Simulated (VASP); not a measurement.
# Nb2Te5 (R-3m) in VASP: single point with PBE

Aim: the single point of Nb2Te5 with PBE.

Program: VASP 6.6.1. These are calculated values, not measurements. Logs are shortened: lines on timing, memory, paths and dates and some standing lists are left out, and cuts for length are marked.

## 1. The cell of the first run

Symmetry: R-3m, No. 166, trigonal system. The conventional cell has a = 6.159 Å, b = 6.159 Å, c = 23.397 Å, α = 90.00°, β = 90.00°, γ = 120.00°. Nb (site symmetry 3m) has 1 Nb at 2.12 Å and 1 Te at 2.77 Å within 2.8 Å. Te (site symmetry 2/m) has 4 Te at 3.08 Å and 4 Nb at 3.26 Å within 4.1 Å. Within 3.6 Å of Te (site symmetry 3m) lie 1 Nb at 2.77 Å and 3 Te at 3.56 Å.

The cell was generated, and may not be a known phase.

## 2. Single point, PBE

Contents of INCAR:

```
SYSTEM = Nb2Te5
PREC = Accurate
ENCUT = 500
EDIFF = 1E-6
ISMEAR = 0
SIGMA = 0.2
LREAL = .FALSE.
LASPH = .TRUE.
NELM = 120
ALGO = Normal
ISIF = 2
LWAVE = .FALSE.
LCHARG = .FALSE.
GGA = PE
NBANDS = 37
GGA_COMPAT = .FALSE.
```

Contents of KPOINTS:

```
Automatic mesh
0
G
  3 3 3
  0 0 0
```

Contents of POSCAR:

```
Nb2Te5
1.0
    3.0795862861      1.7779999713      7.7991495685
   -3.0795862861      1.7779999713      7.7991495685
    0.0000000000     -3.5559999425      7.7991495685
Nb Te
2 5
Direct
    0.5452272208      0.5452272208      0.5452272208
    0.4547727792      0.4547727792      0.4547727792
    0.0000000000      0.0000000000      0.5000000000
    0.5000000000      0.0000000000      0.0000000000
    0.0000000000      0.5000000000      0.0000000000
    0.3364961640      0.3364961640      0.3364961640
    0.6635038360      0.6635038360      0.6635038360
```

Potentials or basis: VASP PAW PBE potentials, release 64 (Nb_sv, Te).

Started as:

```bash
> cat potpaw_PBE.64/Nb_sv/POTCAR potpaw_PBE.64/Te/POTCAR > POTCAR
> mpirun -np 1 vasp_std > vasp.out
```

OUTCAR:

```text
SYSTEM = Nb2Te5
   PREC = Accurate
   ENCUT = 500
   EDIFF = 1E-6
   ISMEAR = 0
   LREAL = .FALSE.
   LASPH = .TRUE.
   NELM = 120
   ISIF = 2
   GGA = PE

 ion  position               nearest neighbor table
   1  0.545  0.545  0.545-   2 2.12   7 2.77   4 3.26   5 3.26   4 3.26   5 3.26   3 3.26   3 3.26

   2  0.455  0.455  0.455-   1 2.12   6 2.77   4 3.26   5 3.26   5 3.26   4 3.26   3 3.26   3 3.26

   3  0.000  0.000  0.500-   4 3.08   5 3.08   5 3.08   4 3.08   2 3.26   1 3.26   2 3.26   1 3.26

   4  0.500  0.000  0.000-   3 3.08   3 3.08   5 3.08   5 3.08   1 3.26   2 3.26   2 3.26   1 3.26

   5  0.000  0.500  0.000-   3 3.08   3 3.08   4 3.08   4 3.08   1 3.26   2 3.26   2 3.26   1 3.26

   6  0.336  0.336  0.336-   2 2.77   7 3.56   7 3.56   7 3.56
   7  0.664  0.664  0.664-   1 2.77   6 3.56   6 3.56   6 3.56

  LATTYP: Found a trigonal (rhomboedric) cell.
 ALAT       =     8.5715733435
 COS(alpha) =     0.7418372025

  Lattice vectors:

 A1 = (   3.0795862861,   1.7779999713,   7.7991495685)
 A2 = (  -3.0795862861,   1.7779999713,   7.7991495685)
 A3 = (   0.0000000000,  -3.5559999425,   7.7991495685)

Analysis of symmetry for initial positions (statically):
=====================================================================
 Subroutine PRICEL returns:
 Original cell was already a primitive cell.

 Routine SETGRP: Setting up the symmetry group for a
 trigonal (rhombohedral) supercell.

 Subroutine GETGRP returns: Found 12 space group operations
 (whereof 12 operations were pure point group operations)
 out of a pool of 12 trial point group operations.

The static configuration has the point symmetry D_3d.

Analysis of symmetry for dynamics (positions and initial velocities):
=====================================================================
 Subroutine PRICEL returns:
 Original cell was already a primitive cell.

 Routine SETGRP: Setting up the symmetry group for a
 trigonal (rhombohedral) supercell.

 Subroutine GETGRP returns: Found 12 space group operations
 (whereof 12 operations were pure point group operations)
 out of a pool of 12 trial point group operations.

The dynamic configuration has the point symmetry D_3d.

 Subroutine INISYM returns: Found 12 space group operations
 (whereof 12 operations are pure point group operations),
 and found     1 'primitive' translations

----------------------------------------------------------------------------------------

                                     Primitive cell

  volume of cell :     256.2257

  direct lattice vectors                    reciprocal lattice vectors
     3.079586286  1.777999971  7.799149568     0.162359471  0.093738284  0.042739703
    -3.079586286  1.777999971  7.799149568    -0.162359471  0.093738284  0.042739703
     0.000000000 -3.555999943  7.799149568     0.000000000 -0.187476568  0.042739703

  length of vectors
     8.571573344  8.571573344  8.571573343     0.192286624  0.192286624  0.192286624

  position of ions in fractional coordinates (direct lattice)
     0.545227221  0.545227221  0.545227221
     0.454772779  0.454772779  0.454772779
     0.000000000  0.000000000  0.500000000
     0.500000000  0.000000000  0.000000000
     0.000000000  0.500000000  0.000000000
     0.336496164  0.336496164  0.336496164
     0.663503836  0.663503836  0.663503836

  ion indices of the primitive-cell ions
   primitive index   ion index
                 1           1
                 2           2
                 3           3
                 4           4
                 5           5
                 6           6
                 7           7

----------------------------------------------------------------------------------------

 KPOINTS: Automatic mesh

Automatic generation of k-mesh.
 Grid dimensions read from file:
 generate k-points for:    3    3    3

 Generating k-lattice:

  Cartesian coordinates                     Fractional coordinates (reciprocal lattice)
     0.054119824  0.031246095  0.014246568     0.333333333  0.000000000  0.000000000
    -0.054119824  0.031246095  0.014246568     0.000000000  0.333333333  0.000000000
     0.000000000 -0.062492189  0.014246568    -0.000000000 -0.000000000  0.333333333

  Length of vectors
     0.064095541  0.064095541  0.064095541

  Shift w.r.t. Gamma in fractional coordinates (k-lattice)
     0.000000000  0.000000000  0.000000000

 Subroutine IBZKPT returns following result:
 ===========================================

 Found      6 irreducible k-points:

 Following reciprocal coordinates:
            Coordinates               Weight
  0.000000  0.000000  0.000000      1.000000
  0.333333 -0.000000  0.000000      6.000000
  0.333333  0.333333  0.000000      6.000000
 -0.333333  0.333333  0.000000      6.000000
  0.333333  0.333333  0.333333      2.000000
 -0.333333  0.333333  0.333333      6.000000
   k-points           NKPTS =      6   k-points in BZ     NKDIM =      6   number of bands    NBANDS=     37
   number of dos      NEDOS =    301   number of ions     NIONS =      7
   total plane-waves  NPLWV = 262144
   dimension x,y,z NGX =    64 NGY =   64 NGZ =   64
   dimension x,y,z NGXF=   128 NGYF=  128 NGZF=  128
   ions per type =               2   5
   NGX,Y,Z   is equivalent  to a cutoff of  12.41, 12.41, 12.41 a.u.
   NGXF,Y,Z  is equivalent  to a cutoff of  24.83, 24.83, 24.83 a.u.
 SYSTEM =  Nb2Te5
   PREC   = accura    normal or accurate (medium, high low for compatibility)
   ISTART =      0    job   : 0-new  1-cont  2-samecut
   ICHARG =      2    charge: 1-file 2-atom 10-const
   ISPIN  =      1    spin polarized calculation?
   LNONCOLLINEAR =      F non collinear calculations
   LSORBIT =      F    spin-orbit coupling
   LASPH  =      T    aspherical Exc in radial PAW
   ENCUT  =  500.0 eV  36.75 Ry    6.06 a.u.  15.63 15.63 15.63*2*pi/ulx,y,z
   NELM   =    120;   NELMIN=  2; NELMDL= -5     # of ELM steps
   EDIFF  = 0.1E-05   stopping-criterion for ELM
   LREAL  =      F    real-space projection
   EDIFFG = 0.1E-04   stopping-criterion for IOM
   NSW    =      0    number of steps for IOM
   IBRION =     -1    ionic relax: 0-MD 1-quasi-New 2-CG
   NFREE  =      0    steps in history (QN), initial steepest desc. (CG)
   ISIF   =      2    stress and relaxation
   ISYM   =      2    0-nonsym 1-usesym 2-fastsym
   POTIM  = 0.5000    time-step for ionic-motion
   TEBEG  =    0.0;   TEEND  =   0.0 temperature during run
   PSTRESS=    0.0 pullay stress
   NELECT =      56.0000    total number of electrons
   NUPDOWN=      -1.0000    fix difference up-down
   EMIN   =  10.00;   EMAX   =-10.00  energy-range for DOS
   EFERMI =   0.00;   METHOD = LEGACY
   ISMEAR =     0;   SIGMA  =   0.20  broadening in eV -4-tet -1-fermi 0-gaus
   EFERMI_NEDOS =   21; number of points for ismear=-14 and -15
   IALGO  =     38    algorithm
   IMIX   =      4    mixing-type and parameters
     AMIX     =   0.40;   BMIX     =  1.00
     AMIX_MAG =   1.60;   BMIX_MAG =  1.00
  volume/ion in A,a.u.               =      36.60       247.01
  Fermi-wavevector in a.u.,A,eV,Ry     =   0.986120  1.863497 13.230762  0.972434
  Thomas-Fermi vector in A             =   2.117478
   LORBIT       =      0    0 simple, 1 ext, 2 COOP (PROOUT), +10 PAW based schemes
   GGA     = PE    functional components
   LHFCALC =     F    Hartree Fock is set to
   AEXX    =    0.0000 exact exchange contribution
   IVDW    =     0    specifies the selected vdW correction
   LEPSILON=     F    determine dielectric tensor
   LRPA    =     F    only Hartree local field effects (RPA)
 non-spin polarized calculation
 Gauss-broadening in eV      SIGMA  =   0.20
  energy-cutoff  :      500.00
  volume of cell :      256.23
 maximum number of plane-waves:      6525
 NGX is ok and might be reduce to    64

 number of electron      55.9999999 magnetization

 Free energy of the ion-electron system (eV)
  ---------------------------------------------------
  ext. energy  EPLUGINS =         0.00000000
  ---------------------------------------------------
  free energy    TOTEN  =       -32.33886254 eV

  energy without entropy =      -32.19463367  energy(sigma->0) =      -32.26674811

 E-fermi :   4.5258     XC(G=0):  -8.4583

 val. band max:        4.4624110533   @ k =   0.0000   0.0000   0.0000
 cond. band min:       4.5911640156   @ k =   0.3333   0.3333   0.3333
 fundamental gap:      0.1287529623
 Fermi energy:         4.5257989750

 k-point     1 :       0.0000    0.0000    0.0000
  band No.  band energies     occupation
      1     -51.0177      2.00000
      2     -50.0512      2.00000
      3     -28.6252      2.00000
      4     -26.9642      2.00000
      5     -26.9642      2.00000
      6     -26.3030      2.00000
[... 29 lines left out ...]
     36       7.3960      0.00000
     37       7.8087      0.00000

 k-point     2 :       0.3333   -0.0000    0.0000
  band No.  band energies     occupation
      1     -51.0177      2.00000
      2     -50.0512      2.00000
      3     -28.6253      2.00000
      4     -26.9644      2.00000
      5     -26.9642      2.00000
      6     -26.3033      2.00000
[... 29 lines left out ...]
     36       7.4806      0.00000
     37       7.6770      0.00000

 k-point     3 :       0.3333    0.3333    0.0000
  band No.  band energies     occupation
      1     -51.0177      2.00000
      2     -50.0511      2.00000
      3     -28.6252      2.00000
      4     -26.9644      2.00000
      5     -26.9642      2.00000
      6     -26.3033      2.00000
[... 29 lines left out ...]
     36       7.4294      0.00000
     37       7.6184      0.00000

 k-point     4 :      -0.3333    0.3333    0.0000
  band No.  band energies     occupation
      1     -51.0177      2.00000
      2     -50.0511      2.00000
      3     -28.6253      2.00000
      4     -26.9644      2.00000
      5     -26.9643      2.00000
      6     -26.3033      2.00000
[... 29 lines left out ...]
     36       6.8764      0.00000
     37       7.7228      0.00000

 k-point     5 :       0.3333    0.3333    0.3333
  band No.  band energies     occupation
      1     -51.0177      2.00000
      2     -50.0511      2.00000
      3     -28.6252      2.00000
      4     -26.9642      2.00000
      5     -26.9642      2.00000
      6     -26.3030      2.00000
[... 29 lines left out ...]
     36       7.1774      0.00000
     37       7.8002      0.00000

 k-point     6 :      -0.3333    0.3333    0.3333
  band No.  band energies     occupation
      1     -51.0177      2.00000
      2     -50.0511      2.00000
      3     -28.6252      2.00000
      4     -26.9644      2.00000
      5     -26.9642      2.00000
      6     -26.3033      2.00000
[... 29 lines left out ...]
     36       7.5251      0.00000
     37       7.8087      0.00000

------------------------ aborting loop because EDIFF is reached ----------------------------------------

  FORCE on cell =-STRESS in cart. coord.  units (eV):
  Direction    XX          YY          ZZ          XY          YZ          ZX
  --------------------------------------------------------------------------------------
  -------------------------------------------------------------------------------------
  Total       -0.2683339     -0.2683339     -0.7739010     -0.0000000     -0.0000000      0.0000000
  in kB       -1.6778899     -1.6778899     -4.8391980     -0.0000000     -0.0000000      0.0000000
  external PRESSURE =      -2.7316592 kB  Pullay stress =       0.0000000 kB

 VOLUME and BASIS-vectors are now :
 -----------------------------------------------------------------------------
  energy-cutoff  :      500.00
  volume of cell :      256.23
      direct lattice vectors                 reciprocal lattice vectors
     3.079586286  1.777999971  7.799149568     0.162359471  0.093738284  0.042739703
    -3.079586286  1.777999971  7.799149568    -0.162359471  0.093738284  0.042739703
     0.000000000 -3.555999943  7.799149568     0.000000000 -0.187476568  0.042739703

 POSITION                                       TOTAL-FORCE (eV/Angst)
 -----------------------------------------------------------------------------------
      0.00000      0.00000     12.75693         0.000000     -0.000000     -0.012174
      0.00000      0.00000     10.64052         0.000000      0.000000      0.012174
      0.00000     -1.77800      3.89957         0.000000     -0.000000      0.000000
      1.53979      0.88900      3.89957         0.000000     -0.000000     -0.000000
     -1.53979      0.88900      3.89957        -0.000000     -0.000000      0.000000
      0.00000      0.00000      7.87315         0.000000      0.000000      0.033394
      0.00000      0.00000     15.52430         0.000000     -0.000000     -0.033394
 -----------------------------------------------------------------------------------
    total drift:                                0.000000      0.000000      0.000000

  FREE ENERGIE OF THE ION-ELECTRON SYSTEM (eV)
  ---------------------------------------------------
  free  energy   TOTEN  =       -32.3388625434 eV

  energy  without entropy=      -32.1946336701  energy(sigma->0) =      -32.26674811
```

It took 2.2 min on 1 thread of Intel Xeon 8481C, shared host; peak memory 0.55 GiB.

What came out:

```yaml
Free_energy: -32.3389 eV
Pressure: -0.3 GPa
Largest_force: 0.033 eV/Å
Band_gap_on_the_k_mesh: 0.13 eV (least direct gap 0.21 eV)
```

Forces in eV/Å, atoms in the order of the input:
```
Nb   0.000  0.000 -0.012
Nb   0.000  0.000  0.012
Te   0.000  0.000  0.000
Te   0.000  0.000  0.000
Te   0.000  0.000  0.000
Te   0.000  0.000  0.033
Te   0.000  0.000 -0.033
```

Levels at points of the mesh, in eV from the valence-band top:
```csv
k point,band 26,band 27,band 28,band 29,band 30,band 31
"(0.00, 0.00, 0.00)",-0.40,0.00,0.00,0.53,0.53,1.59
```

Caveat: semilocal functionals underestimate gaps, and a narrow one can read as zero; spin-orbit coupling is left out, which moves the levels of the heavy elements. A k mesh can miss the band edges.
